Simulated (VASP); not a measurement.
# Hg (I4/mmm) in VASP: a series of runs

The runs below take Hg through single point, with PBE, LDA.

Program: VASP 6.6.1. These are calculated values, not measurements. Logs are shortened: lines on timing, memory, paths and dates and some standing lists are left out, and cuts for length are marked.

**1. The cell of the first run**

Symmetry: I4/mmm, No. 139, tetragonal system. The conventional cell has a = 4.018 Å, b = 4.018 Å, c = 3.391 Å, α = 90.00°, β = 90.00°, γ = 90.00°. Hg (site symmetry 4/mmm) has 14 Hg at 3.31 to 4.02 Å within 4.4 Å.

**2. Single point, PBE (strained)**

File INCAR:

```
SYSTEM = Hg
  ALGO = Fast
  EDIFF = 1E-6
  ENCUT = 520
  GGA = PE
  ISIF = 2
  ISMEAR = 0
  LASPH = .True.
  LCHARG = .False.
  LREAL = .False.
  LWAVE = .False.
  NBANDS = 12
  NELM = 100
  PREC = Accurate
  SIGMA = 0.1
```

File KPOINTS:

```
k-points
0
Gamma
  16 16 16
  0 0 0
```

File POSCAR:

```
Hg
1.0
   -2.0092392090      2.0092392090      1.6955463038
    2.0092392090     -2.0092392090      1.6955463038
    2.0092392090      2.0092392090     -1.6955463038
Hg
1
Direct
    0.0000000000      0.0000000000      0.0000000000
```

Potentials or basis: VASP PAW PBE potentials, release 64 (Hg).

Command:

```sh
$ cat potpaw_PBE.64/Hg/POTCAR > POTCAR
$ mpirun -np 1 vasp_std > vasp.out
```

OUTCAR:

```text
SYSTEM = Hg
   EDIFF = 1E-6
   ENCUT = 520
   GGA = PE
   ISIF = 2
   ISMEAR = 0
   LASPH = .True.
   LREAL = .False.
   NELM = 100
   PREC = Accurate

 ion  position               nearest neighbor table
   1  0.000  0.000  0.000-

  LATTYP: Found a body centered tetragonal cell.
 ALAT       =     4.0184784180
 C/A-ratio  =     0.8438747841

  Lattice vectors:

 A1 = (  -2.0092392090,   2.0092392090,   1.6955463038)
 A2 = (   2.0092392090,  -2.0092392090,   1.6955463038)
 A3 = (   2.0092392090,   2.0092392090,  -1.6955463038)

Analysis of symmetry for initial positions (statically):
=====================================================================
 Subroutine PRICEL returns:
 Original cell was already a primitive cell.

 Routine SETGRP: Setting up the symmetry group for a
 body centered tetragonal supercell.

 Subroutine GETGRP returns: Found 16 space group operations
 (whereof 16 operations were pure point group operations)
 out of a pool of 16 trial point group operations.

The static configuration has the point symmetry D_4h.

Analysis of symmetry for dynamics (positions and initial velocities):
=====================================================================
 Subroutine PRICEL returns:
 Original cell was already a primitive cell.

 Routine SETGRP: Setting up the symmetry group for a
 body centered tetragonal supercell.

 Subroutine GETGRP returns: Found 16 space group operations
 (whereof 16 operations were pure point group operations)
 out of a pool of 16 trial point group operations.

The dynamic configuration has the point symmetry D_4h.

 Subroutine INISYM returns: Found 16 space group operations
 (whereof 16 operations are pure point group operations),
 and found     1 'primitive' translations

----------------------------------------------------------------------------------------

                                     Primitive cell

  volume of cell :      27.3800

  direct lattice vectors                    reciprocal lattice vectors
    -2.009239209  2.009239209  1.695546304     0.000000000  0.248850410  0.294890207
     2.009239209 -2.009239209  1.695546304     0.248850410  0.000000000  0.294890207
     2.009239209  2.009239209 -1.695546304     0.248850410  0.248850410  0.000000000

  length of vectors
     3.308921526  3.308921526  3.308921526     0.385858472  0.385858472  0.351927624

  position of ions in fractional coordinates (direct lattice)
     0.000000000  0.000000000  0.000000000

[... 78 lines left out ...]
   NSW    =      0    number of steps for IOM
   IBRION =     -1    ionic relax: 0-MD 1-quasi-New 2-CG
   NFREE  =      0    steps in history (QN), initial steepest desc. (CG)
   ISIF   =      2    stress and relaxation
   ISYM   =      2    0-nonsym 1-usesym 2-fastsym
   POTIM  = 0.5000    time-step for ionic-motion
   TEBEG  =    0.0;   TEEND  =   0.0 temperature during run
   PSTRESS=    0.0 pullay stress
   NELECT =      12.0000    total number of electrons
   NUPDOWN=      -1.0000    fix difference up-down
   EMIN   =  10.00;   EMAX   =-10.00  energy-range for DOS
   EFERMI =   0.00;   METHOD = LEGACY
   ISMEAR =     0;   SIGMA  =   0.10  broadening in eV -4-tet -1-fermi 0-gaus
   EFERMI_NEDOS =   21; number of points for ismear=-14 and -15
   IALGO  =     68    algorithm
   IMIX   =      4    mixing-type and parameters
     AMIX     =   0.40;   BMIX     =  1.00
     AMIX_MAG =   1.60;   BMIX_MAG =  1.00
  volume/ion in A,a.u.               =      27.38       184.77
  Fermi-wavevector in a.u.,A,eV,Ry     =   1.243534  2.349938 21.039728  1.546376
  Thomas-Fermi vector in A             =   2.377840
   LORBIT       =      0    0 simple, 1 ext, 2 COOP (PROOUT), +10 PAW based schemes
   GGA     = PE    functional components
   LHFCALC =     F    Hartree Fock is set to
   AEXX    =    0.0000 exact exchange contribution
   IVDW    =     0    specifies the selected vdW correction
   LEPSILON=     F    determine dielectric tensor
   LRPA    =     F    only Hartree local field effects (RPA)
 non-spin polarized calculation
 RMM-DIIS sequential band-by-band and
 Gauss-broadening in eV      SIGMA  =   0.10
  energy-cutoff  :      520.00
  volume of cell :       27.38
 maximum number of plane-waves:       766
 NGX is ok and might be reduce to    28

 number of electron      12.0000001 magnetization

 Free energy of the ion-electron system (eV)
  ---------------------------------------------------
  ext. energy  EPLUGINS =         0.00000000
  ---------------------------------------------------
  free energy    TOTEN  =        -0.16899682 eV

  energy without entropy =       -0.16791328  energy(sigma->0) =       -0.16845505

 E-fermi :   1.6111     XC(G=0): -10.0458

 val. band max:        1.5954860567   @ k =  -0.4375   0.4375   0.0000
 cond. band min:       1.6142511407   @ k =  -0.4375  -0.4375   0.3125
 fundamental gap:      0.0187650840
 Fermi energy:         1.6110933498

 k-point     1 :       0.0000    0.0000    0.0000
  band No.  band energies     occupation
      1      -6.2634      2.00000
      2      -5.2220      2.00000
      3      -4.8148      2.00000
      4      -4.8148      2.00000
      5      -4.6636      2.00000
      6      -4.2087      2.00000
      7      13.9204      0.00000
      8      13.9204      0.00000
      9      17.4801      0.00000
     10      17.4802      0.00000
     11      17.7516      0.00000
     12      18.0726      0.00000
[... 331 lines left out ...]
 k-point    24 :      -0.0625    0.0625    0.0000
  band No.  band energies     occupation
      1      -6.1830      2.00000
      2      -5.2076      2.00000
      3      -4.8226      2.00000
      4      -4.7838      2.00000
      5      -4.6739      2.00000
      6      -4.2175      2.00000
      7      12.9279      0.00000
      8      14.0217      0.00000
      9      17.1322      0.00000
     10      17.3775      0.00000
     11      17.3778      0.00000
     12      18.1976      0.00000

 [... further k-points ...]
[... 5 lines left out ...]
  --------------------------------------------------------------------------------------
  -------------------------------------------------------------------------------------
  Total        0.1292129      0.1292129      0.2843231      0.0000000     -0.0000000      0.0000000
  in kB        7.5610751      7.5610751     16.6375646      0.0000000     -0.0000000      0.0000000
  external PRESSURE =      10.5865716 kB  Pullay stress =       0.0000000 kB

 VOLUME and BASIS-vectors are now :
 -----------------------------------------------------------------------------
  energy-cutoff  :      520.00
  volume of cell :       27.38
      direct lattice vectors                 reciprocal lattice vectors
    -2.009239209  2.009239209  1.695546304     0.000000000  0.248850410  0.294890207
     2.009239209 -2.009239209  1.695546304     0.248850410  0.000000000  0.294890207
     2.009239209  2.009239209 -1.695546304     0.248850410  0.248850410  0.000000000

 POSITION                                       TOTAL-FORCE (eV/Angst)
 -----------------------------------------------------------------------------------
      0.00000      0.00000      0.00000        -0.000000      0.000000     -0.000000
 -----------------------------------------------------------------------------------
    total drift:                               -0.000000     -0.000000     -0.000000

  FREE ENERGIE OF THE ION-ELECTRON SYSTEM (eV)
  ---------------------------------------------------
  free  energy   TOTEN  =        -0.1689968247 eV

  energy  without entropy=       -0.1679132796  energy(sigma->0) =       -0.16845505
```

OSZICAR:

```text
N       E                     dE             d eps       ncg     rms          rms(c)
DAV:   1     0.727731177493E+02    0.72773E+02   -0.64764E+03  8808   0.941E+02
DAV:   2     0.112345829415E+01   -0.71650E+02   -0.66724E+02  9212   0.222E+02
DAV:   3    -0.185775580488E+00   -0.13092E+01   -0.13085E+01  9860   0.335E+01
DAV:   4    -0.187070177509E+00   -0.12946E-02   -0.12946E-02  9244   0.112E+00
DAV:   5    -0.187072188940E+00   -0.20114E-05   -0.20113E-05  9668   0.419E-02    0.228E+00
RMM:   6    -0.169672595061E+00    0.17400E-01   -0.31590E-02  8421   0.169E+00    0.179E+00
RMM:   7    -0.168827940340E+00    0.84465E-03   -0.46676E-03  8813   0.560E-01    0.834E-01
RMM:   8    -0.168970198703E+00   -0.14226E-03   -0.69582E-04  8807   0.358E-01    0.439E-02
RMM:   9    -0.168991167663E+00   -0.20969E-04   -0.62433E-05  9392   0.761E-02    0.268E-02
RMM:  10    -0.168997078660E+00   -0.59110E-05   -0.18498E-05  9048   0.555E-02    0.652E-03
RMM:  11    -0.168996824665E+00    0.25400E-06   -0.15529E-06  6561   0.120E-02
   1 F= -.16899682E+00 E0= -.16845505E+00  d E =-.108355E-02
```

Wall time 91 s (1 thread of Intel Xeon Platinum 8259CL at 2.50GHz (Skylake/Cascade Lake), shared host); peak memory 0.24 GiB.

Results:

- Free energy: -0.1690 eV
- Pressure: 1.1 GPa
- Band gap on the k mesh: zero (bands 6 and 7 overlap by 2.74 eV)

Caveat: the cell differs from its parent crystal (strained); spin-orbit coupling is left out, which moves the levels of the heavy elements.

**3. Single point, PBE (strained)**

File INCAR:

```
SYSTEM = Hg
PREC = Accurate
ENCUT = 520
EDIFF = 1E-6
ISMEAR = 0
SIGMA = 0.1
LREAL = .False.
LASPH = .True.
NELM = 80
ALGO = Normal
ISIF = 2
LWAVE = .False.
LCHARG = .True.
GGA = PE
LELF = .True.
LVHAR = .True.
NBANDS = 12
```

File KPOINTS:

```
Automatic mesh
0
Gamma
  16 16 16
  0 0 0
```

File POSCAR:

```
Hg
1.0
   -2.0445068118      2.0445068118      1.7532906501
    2.0445068118     -2.0445068118      1.7532906501
    2.0445068118      2.0445068118     -1.7532906501
Hg
1
Direct
    0.0000000000      0.0000000000      0.0000000000
```

Potentials or basis: VASP PAW PBE potentials, release 64 (Hg).

Command:

```sh
$ cat potpaw_PBE.64/Hg/POTCAR > POTCAR
$ mpirun -np 1 vasp_std > vasp.out
```

Run time: 84 s. Hardware: 1 thread of Intel Xeon Platinum 8259CL at 2.50GHz (Skylake/Cascade Lake), shared host; peak memory 0.25 GiB.

The run converged. Its results:

- Free energy: -0.1775 eV
- Pressure: 0.1 GPa
- Band gap on the k mesh: zero (bands 6 and 7 overlap by 2.14 eV)

Stress tensor (GPa, compression positive):
```
-0.11  0.00  0.00
 0.00 -0.11  0.00
 0.00  0.00  0.53
```

Levels at points of the mesh, in eV from the Fermi level:
```tsv
k point	band 4	band 5	band 6	band 7	band 8	band 9
(0.00, 0.00, 0.00)	-6.33	-6.14	-5.79	12.00	12.00	14.94
(0.50, 0.00, 0.00)	-5.67	-5.51	-1.28	-0.32	7.76	8.66
(0.50, 0.50, 0.00)	-5.97	-5.53	-2.25	-0.84	10.11	11.34
(0.50, 0.50, 0.50)	-5.61	-5.52	1.31	2.83	2.83	6.06
```

Caveat: the cell differs from its parent crystal (strained); spin-orbit coupling is left out, which moves the levels of the heavy elements.

(Continued in part 2 of 2.)

The gap in the log of VASP goes by the Fermi energy; the results here count the filled bands.